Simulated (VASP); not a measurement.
# Y (P6_3/mmc) in VASP: further runs

Runs on Y. Level: r2SCAN. Tasks: relaxation of cell and atoms, single point.

All numbers are computed with VASP 6.6.1; they aren't measurements. Logs are shortened: lines on timing, memory, paths and dates and some standing lists are left out, and cuts for length are marked.

**1. The cell of the first run**

It takes space group P6_3/mmc (No. 194, hexagonal). The conventional cell has a = 3.647 Å, b = 3.647 Å, c = 5.731 Å, α = 90.00°, β = 90.00°, γ = 120.00°. Within 4.7 Å of Y (site symmetry -6m2) lie 12 Y at 3.56 to 3.65 Å.

**2. Relaxation of cell and atoms, r2SCAN, target pressure 30 GPa, at which the enthalpy is minimised**

Contents of POSCAR:

```
Y
1.0
    3.6474000000      0.0000000000      0.0000000000
   -1.8237000000      3.1587410578      0.0000000000
    0.0000000000      0.0000000000      5.7306000000
Y
2
Direct
    0.6666666667      0.3333333333      0.7500000000
    0.3333333333      0.6666666667      0.2500000000
```

Contents of INCAR.step1:

```
SYSTEM = Y
PREC = Accurate
ENCUT = 600
ISMEAR = -1
SIGMA = 0.05
LREAL = .False.
LASPH = .True.
NELM = 80
GGA = PE
ALGO = Normal
EDIFF = 1E-4
LWAVE = .True.
LCHARG = .False.
```

Contents of INCAR.step2:

```
SYSTEM = Y
PREC = Accurate
ENCUT = 600
EDIFF = 1E-7
ISMEAR = -1
SIGMA = 0.05
LREAL = .False.
LASPH = .True.
NELM = 80
ALGO = Normal
ISIF = 3
LWAVE = .False.
LCHARG = .False.
METAGGA = R2SCAN
LMIXTAU = .True.
IBRION = 2
NSW = 60
EDIFFG = -0.01
PSTRESS = 300.0
ISTART = 1
```

Contents of KPOINTS:

```
regular mesh
0
Gamma
  8 8 5
  0 0 0
```

Potentials or basis: VASP PAW PBE potentials, release 64 (Y_sv).

On the command line:

```console
cat potpaw_PBE.64/Y_sv/POTCAR > POTCAR
cp INCAR.step1 INCAR
mpirun -np 1 vasp_std > vasp.out
cp INCAR.step2 INCAR
mpirun -np 1 vasp_std > vasp.out
```

OUTCAR:

```text
SYSTEM = Y
   PREC = Accurate
   ENCUT = 600
   EDIFF = 1E-7
   ISMEAR = -1
   LREAL = .False.
   LASPH = .True.
   NELM = 80
   ISIF = 3
   METAGGA = R2SCAN
   IBRION = 2
   NSW = 60
   EDIFFG = -0.01
   PSTRESS = 300.0
   ISTART = 1

 ion  position               nearest neighbor table
   1  0.667  0.333  0.750-   2 3.56   2 3.56   2 3.56   2 3.56   2 3.56   2 3.56
   2  0.333  0.667  0.250-   1 3.56   1 3.56   1 3.56   1 3.56   1 3.56   1 3.56

  LATTYP: Found a hexagonal cell.
 ALAT       =     3.6474000000
 C/A-ratio  =     1.5711465702

  Lattice vectors:

 A1 = (   3.6474000000,   0.0000000000,   0.0000000000)
 A2 = (  -1.8237000000,   3.1587410578,   0.0000000000)
 A3 = (   0.0000000000,   0.0000000000,   5.7306000000)

Analysis of symmetry for initial positions (statically):
=====================================================================
 Subroutine PRICEL returns:
 Original cell was already a primitive cell.

 Routine SETGRP: Setting up the symmetry group for a
 hexagonal supercell.

 Subroutine GETGRP returns: Found 24 space group operations
 (whereof 12 operations were pure point group operations)
 out of a pool of 24 trial point group operations.

The static configuration has the point symmetry D_3d.
 The point group associated with its full space group is D_6h.

Analysis of symmetry for dynamics (positions and initial velocities):
=====================================================================
 Subroutine PRICEL returns:
 Original cell was already a primitive cell.

 Routine SETGRP: Setting up the symmetry group for a
 hexagonal supercell.

 Subroutine GETGRP returns: Found 24 space group operations
 (whereof 12 operations were pure point group operations)
 out of a pool of 24 trial point group operations.

The dynamic configuration has the point symmetry D_3d.
 The point group associated with its full space group is D_6h.

 Subroutine INISYM returns: Found 24 space group operations
 (whereof 12 operations are pure point group operations),
 and found     1 'primitive' translations

----------------------------------------------------------------------------------------

                                     Primitive cell

  volume of cell :      66.0233

  direct lattice vectors                    reciprocal lattice vectors
     3.647400000  0.000000000  0.000000000     0.274167900  0.158290911  0.000000000
    -1.823700000  3.158741058  0.000000000     0.000000000  0.316581822  0.000000000
     0.000000000  0.000000000  5.730600000     0.000000000  0.000000000  0.174501797

  length of vectors
     3.647400000  3.647400000  5.730600000     0.316581822  0.316581822  0.174501797

  position of ions in fractional coordinates (direct lattice)
     0.666666667  0.333333333  0.750000000
     0.333333333  0.666666667  0.250000000

  ion indices of the primitive-cell ions
   primitive index   ion index
                 1           1
                 2           2

----------------------------------------------------------------------------------------

 KPOINTS: regular mesh

Automatic generation of k-mesh.
 Grid dimensions read from file:
 generate k-points for:    8    8    5

 Generating k-lattice:

  Cartesian coordinates                     Fractional coordinates (reciprocal lattice)
     0.034270988  0.019786364  0.000000000     0.125000000 -0.000000000  0.000000000
     0.000000000  0.039572728  0.000000000     0.000000000  0.125000000  0.000000000
     0.000000000  0.000000000  0.034900359     0.000000000  0.000000000  0.200000000

  Length of vectors
     0.039572728  0.039572728  0.034900359

  Shift w.r.t. Gamma in fractional coordinates (k-lattice)
     0.000000000  0.000000000  0.000000000

 Subroutine IBZKPT returns following result:
 ===========================================

 Found     30 irreducible k-points:

 Following reciprocal coordinates:
            Coordinates               Weight
  0.000000  0.000000  0.000000      1.000000
  0.125000  0.000000  0.000000      6.000000
  0.250000  0.000000  0.000000      6.000000
  0.375000 -0.000000  0.000000      6.000000
  0.500000  0.000000  0.000000      3.000000
  0.125000  0.125000  0.000000      6.000000
[... 16 lines left out ...]
  0.250000  0.000000  0.400000     12.000000
  0.375000 -0.000000  0.400000     12.000000
 [... further k-points ...]
   k-points           NKPTS =     30   k-points in BZ     NKDIM =     30   number of bands    NBANDS=     15
   number of dos      NEDOS =    301   number of ions     NIONS =      2
   total plane-waves  NPLWV =  43200
   dimension x,y,z NGX =    30 NGY =   30 NGZ =   48
   dimension x,y,z NGXF=    60 NGYF=   60 NGZF=   96
   ions per type =               2
   NGX,Y,Z   is equivalent  to a cutoff of  13.67, 13.67, 13.92 a.u.
   NGXF,Y,Z  is equivalent  to a cutoff of  27.35, 27.35, 27.85 a.u.
 SYSTEM =  Y
   PREC   = accura    normal or accurate (medium, high low for compatibility)
   ISTART =      1    job   : 0-new  1-cont  2-samecut
   ICHARG =      0    charge: 1-file 2-atom 10-const
   ISPIN  =      1    spin polarized calculation?
   LNONCOLLINEAR =      F non collinear calculations
   LSORBIT =      F    spin-orbit coupling
   LASPH  =      T    aspherical Exc in radial PAW
   ENCUT  =  600.0 eV  44.10 Ry    6.64 a.u.   7.28  7.28 11.45*2*pi/ulx,y,z
   NELM   =     80;   NELMIN=  2; NELMDL=  0     # of ELM steps
   EDIFF  = 0.1E-06   stopping-criterion for ELM
   LREAL  =      F    real-space projection
   EDIFFG = -.1E-01   stopping-criterion for IOM
   NSW    =     60    number of steps for IOM
   IBRION =      2    ionic relax: 0-MD 1-quasi-New 2-CG
   NFREE  =      1    steps in history (QN), initial steepest desc. (CG)
   ISIF   =      3    stress and relaxation
   ISYM   =      2    0-nonsym 1-usesym 2-fastsym
   POTIM  = 0.5000    time-step for ionic-motion
   TEBEG  =    0.0;   TEEND  =   0.0 temperature during run
   PSTRESS=  300.0 pullay stress
   NELECT =      22.0000    total number of electrons
   NUPDOWN=      -1.0000    fix difference up-down
   EMIN   =  10.00;   EMAX   =-10.00  energy-range for DOS
   EFERMI =   0.00;   METHOD = LEGACY
   ISMEAR =    -1;   SIGMA  =   0.05  broadening in eV -4-tet -1-fermi 0-gaus
   EFERMI_NEDOS =   21; number of points for ismear=-14 and -15
   IALGO  =     38    algorithm
   IMIX   =      4    mixing-type and parameters
     AMIX     =   0.40;   BMIX     =  1.00
     AMIX_MAG =   1.60;   BMIX_MAG =  1.00
  volume/ion in A,a.u.               =      33.01       222.77
  Fermi-wavevector in a.u.,A,eV,Ry     =   1.134967  2.144777 17.526345  1.288150
  Thomas-Fermi vector in A             =   2.271671
   LORBIT       =      0    0 simple, 1 ext, 2 COOP (PROOUT), +10 PAW based schemes
   METAGGA = R2SCAN    functional components
   LHFCALC =     F    Hartree Fock is set to
   AEXX    =    0.0000 exact exchange contribution
   IVDW    =     0    specifies the selected vdW correction
   LEPSILON=     F    determine dielectric tensor
   LRPA    =     F    only Hartree local field effects (RPA)
 conjugate gradient relaxation of ions
 non-spin polarized calculation
  energy-cutoff  :      600.00
  volume of cell :       66.02
 maximum number of plane-waves:      2243
 NGX is ok and might be reduce to    30

--------------------------------------- Ionic step        1  -------------------------------------------

 number of electron      22.0000002 magnetization

 Free energy of the ion-electron system (eV)
  ---------------------------------------------------
  ext. energy  EPLUGINS =         0.00000000
  ---------------------------------------------------
  free energy    TOTEN  =       -40.54575500 eV

  energy without entropy =      -40.50742498  energy(sigma->0) =      -40.52658999

 E-fermi :   3.0082     XC(G=0): -10.0485

 val. band max:        2.9856562658   @ k =   0.3750  -0.0000   0.0000
 cond. band min:       3.0114851453   @ k =   0.2500   0.1250   0.0000
 fundamental gap:      0.0258288795
 Fermi energy:         3.0082283299

 k-point     1 :       0.0000    0.0000    0.0000
  band No.  band energies     occupation
      1     -41.1791      2.00000
      2     -41.1015      2.00000
      3     -20.8144      2.00000
      4     -20.3154      2.00000
      5     -20.3154      2.00000
      6     -20.2265      2.00000
      7     -20.2265      2.00000
      8     -20.2009      2.00000
      9      -1.8972      2.00000
     10       1.1322      2.00000
     11       3.7285      0.00000
     12       4.9995      0.00000
     13       4.9995      0.00000
     14       5.3285      0.00000
[... 401 lines left out ...]
      2     -41.1024      2.00000
      3     -20.7244      2.00000
      4     -20.6792      2.00000
      5     -20.3957      2.00000
      6     -20.3700      2.00000
      7     -20.3255      2.00000
      8     -20.3224      2.00000
      9       0.9433      2.00000
     10       1.4409      2.00000
     11       2.9434      1.57075
     12       3.2267      0.02498
     13       4.2851      0.00000
     14       4.4971      0.00000
     15       5.6262      0.00000

 [... further k-points ...]

------------------------ aborting loop because EDIFF is reached ----------------------------------------

  FORCE on cell =-STRESS in cart. coord.  units (eV):
  Direction    XX          YY          ZZ          XY          YZ          ZX
  --------------------------------------------------------------------------------------
  -------------------------------------------------------------------------------------
  Total        0.4006852      0.4006852      0.1330048      0.0000000      0.0000000      0.0000000
  in kB        9.7233598      9.7233598      3.2276047      0.0000000      0.0000000      0.0000000
  external PRESSURE =    -292.4418919 kB  Pullay stress =     300.0000000 kB
[... 25 lines left out ...]
--------------------------------------- Ionic step        2  -------------------------------------------

 number of electron      22.0000000 magnetization

 E-fermi :  10.6233     XC(G=0): -15.5939

 val. band max:       10.4688749200   @ k =   0.3750   0.1250   0.2000
 cond. band min:      10.6778171945   @ k =   0.1250   0.0000   0.0000
 fundamental gap:      0.2089422746
 Fermi energy:        10.6233392432

 k-point     1 :       0.0000    0.0000    0.0000
  band No.  band energies     occupation
      1     -35.3884      2.00000
      2     -32.4617      2.00000
      3     -17.5639      2.00000
      4     -10.5061      2.00000
      5     -10.5061      2.00000
      6      -9.2725      2.00000
      7      -9.2725      2.00000
      8      -8.7822      2.00000
      9       6.1992      2.00000
     10       8.7199      2.00000
     11      12.1705      0.00000
     12      12.1705      0.00000
     13      13.2760      0.00000
     14      14.3134      0.00000
[... 401 lines left out ...]
      2     -32.4933      2.00000
      3     -16.5554      2.00000
      4     -15.9343      2.00000
      5     -11.9598      2.00000
      6     -11.4840      2.00000
      7     -10.7918      2.00000
      8     -10.6694      2.00000
      9       5.7390      2.00000
     10       6.8150      2.00000
     11       8.6130      2.00000
     12      10.2004      1.99958
     13      14.5939      0.00000
     14      17.2045      0.00000
     15      17.5798      0.00000

 [... further k-points ...]

------------------------ aborting loop because EDIFF is reached ----------------------------------------

  FORCE on cell =-STRESS in cart. coord.  units (eV):
  Direction    XX          YY          ZZ          XY          YZ          ZX
  --------------------------------------------------------------------------------------
  -------------------------------------------------------------------------------------
  Total       27.0239635     27.0239635     31.6661786      0.0000000      0.0000000      0.0000000
  in kB     1837.6506916   1837.6506917   2153.3249519      0.0000000      0.0000000      0.0000000
  external PRESSURE =    1642.8754451 kB  Pullay stress =     300.0000000 kB
[... 177 lines left out ...]
--------------------------------------- Ionic step        7  -------------------------------------------

 number of electron      22.0000000 magnetization

 Free energy of the ion-electron system (eV)
  ---------------------------------------------------
  ext. energy  EPLUGINS =         0.00000000
  ---------------------------------------------------
  free energy    TOTEN  =       -38.89708259 eV

  energy without entropy =      -38.87753634  energy(sigma->0) =      -38.88730947

 E-fermi :   5.2993     XC(G=0): -11.9204

 val. band max:        5.2727777447   @ k =   0.3750   0.2500   0.4000
 cond. band min:       5.3075996336   @ k =   0.2500   0.0000   0.0000
 fundamental gap:      0.0348218889
 Fermi energy:         5.2992665150

 k-point     1 :       0.0000    0.0000    0.0000
  band No.  band energies     occupation
      1     -38.2187      2.00000
      2     -37.8239      2.00000
      3     -18.6299      2.00000
      4     -16.9303      2.00000
      5     -16.9303      2.00000
      6     -16.6516      2.00000
      7     -16.6516      2.00000
      8     -16.5569      2.00000
      9       0.1872      2.00000
     10       2.6738      2.00000
     11       7.4940      0.00000
     12       7.4940      0.00000
     13       8.0262      0.00000
     14       8.1044      0.00000
[... 401 lines left out ...]
      2     -37.8232      2.00000
      3     -18.3590      2.00000
      4     -18.2148      2.00000
      5     -17.2241      2.00000
      6     -17.1284      2.00000
      7     -16.9789      2.00000
      8     -16.9626      2.00000
      9       2.7959      2.00000
     10       3.2960      2.00000
     11       4.9229      1.99892
     12       5.5348      0.01783
     13       7.5799      0.00000
     14       8.1319      0.00000
     15       8.5831      0.00000

 [... further k-points ...]

------------------------ aborting loop because EDIFF is reached ----------------------------------------

  FORCE on cell =-STRESS in cart. coord.  units (eV):
  Direction    XX          YY          ZZ          XY          YZ          ZX
  --------------------------------------------------------------------------------------
  -------------------------------------------------------------------------------------
  Total        8.2382427      8.2382427      8.2573000      0.0000000     -0.0000000      0.0000000
  in kB      299.8820614    299.8820614    300.5757683      0.0000000     -0.0000000      0.0000000
  external PRESSURE =       0.1132971 kB  Pullay stress =     300.0000000 kB
[... 21 lines left out ...]
  energy  without entropy=      -38.8775363446  energy(sigma->0) =      -38.88730947

  enthalpy is  TOTEN    =       -30.6555999037 eV   P V=        8.2414826897

 reached required accuracy - stopping structural energy minimisation
```

Wall time 19 min (1 thread of Intel Xeon Platinum 8259CL at 2.50GHz (Skylake/Cascade Lake), shared host); peak memory 0.28 GiB.

Results:

| Property | Result |
| --- | --- |
| Free energy | -38.8971 eV |
| Relaxed volume | 22.01 Å³/atom |
| Relaxed cell | a = 3.187 Å, b = 3.187 Å, c = 5.004 Å, α = 90.00°, β = 90.00°, γ = 120.00° |
| Space group after relaxing (to 0.1 Å) | P6_3/mmc (No. 194) |
| Energy change on relaxing (the run minimises the enthalpy) | +824.3 meV/atom |
| Ionic steps | 7 |
| Pressure after relaxing | 30.0 GPa |
| Band gap on the k mesh | zero (bands 11 and 12 overlap by 2.66 eV) |

Step by step:
```csv
step,energy change (eV),largest force (eV/Å),pressure (GPa),volume (Å³)
1,0.0000,0.0000,0.76,66.02
2,12.1763,0.0000,194.29,23.56
3,1.2363,0.0000,24.16,46.46
4,1.5349,0.0000,28.41,44.64
5,1.6483,0.0000,30.02,44.02
6,1.6485,0.0000,30.02,44.02
7,1.6487,0.0000,30.01,44.01
```

Final structure:
```yaml
crystal:
  lattice:
    - [3.18690, 0.00000, 0.00000]
    - [-1.59345, 2.75993, 0.00000]
    - [0.00000, 0.00000, 5.00413]
  atoms:
    - { symbol: Y, position: [0.66667, 0.33333, 0.75000] }
    - { symbol: Y, position: [0.33333, 0.66667, 0.25000] }
```

Caveat: the cell is relaxed towards a set pressure, so the run minimises the enthalpy, not the energy; the volume moved by over 15 % at a fixed basis, so the end points are rough; the PAW data sets were made with another functional, which shifts forces and pressure a little.

**3. Single point, r2SCAN, non-collinear spin, zero start, spin-orbit coupling**

POSCAR is that of step 2.

Contents of INCAR.step1:

```
SYSTEM = Y
  PREC = Accurate
  ENCUT = 520
  ISMEAR = -1
  SIGMA = 0.05
  LREAL = .False.
  LASPH = .True.
  NELM = 150
  LNONCOLLINEAR = .True.
  MAGMOM = 0 0 0 0 0 0
  LSORBIT = .True.
  GGA_COMPAT = .False.
  LMAXMIX = 4
  NBANDS = 34
  GGA = PE
  ALGO = Normal
  EDIFF = 1E-4
  LWAVE = .True.
  LCHARG = .False.
```

Contents of INCAR.step2:

```
SYSTEM = Y
  PREC = Accurate
  ENCUT = 520
  EDIFF = 1E-6
  ISMEAR = -1
  SIGMA = 0.05
  LREAL = .False.
  LASPH = .True.
  NELM = 150
  ALGO = Normal
  ISIF = 2
  LWAVE = .False.
  LCHARG = .False.
  LNONCOLLINEAR = .True.
  MAGMOM = 0 0 0 0 0 0
  LORBIT = 11
  LSORBIT = .True.
  GGA_COMPAT = .False.
  LORBMOM = .True.
  LMAXMIX = 4
  METAGGA = R2SCAN
  LMIXTAU = .True.
  NBANDS = 34
  ISTART = 1
```

Contents of KPOINTS:

```
Automatic mesh
0
Gamma
  8 8 5
  0 0 0
```

Potentials or basis: VASP PAW PBE potentials, release 64 (Y_sv).

On the command line:

```console
cat potpaw_PBE.64/Y_sv/POTCAR > POTCAR
cp INCAR.step1 INCAR
mpirun -np 1 vasp_ncl > vasp.out
cp INCAR.step2 INCAR
mpirun -np 1 vasp_ncl > vasp.out
```

Wall time 13 min (1 thread of Intel Xeon Platinum 8259CL at 2.50GHz (Skylake/Cascade Lake), shared host); peak memory 0.45 GiB.

Results (log left out):

| Item | Value |
| --- | --- |
| Free energy | -40.6407 eV |
| Pressure | 0.7 GPa |
| Net moment | 0.00 μB per cell |
| Valence electrons inside the program's atomic spheres | Y 9.42 |

Stress tensor (GPa, compression positive):
```
0.94 0.00 0.00
0.00 0.94 0.00
0.00 0.00 0.30
```

Moments on the atoms (μB; x, y, z):
```
Y   0.00 0.00 0.00
Y   0.00 0.00 0.00
```

Caveat: the PAW data sets were made with another functional, which shifts forces and pressure a little.

The gap in the log of VASP goes by the Fermi energy; the results here count the filled bands.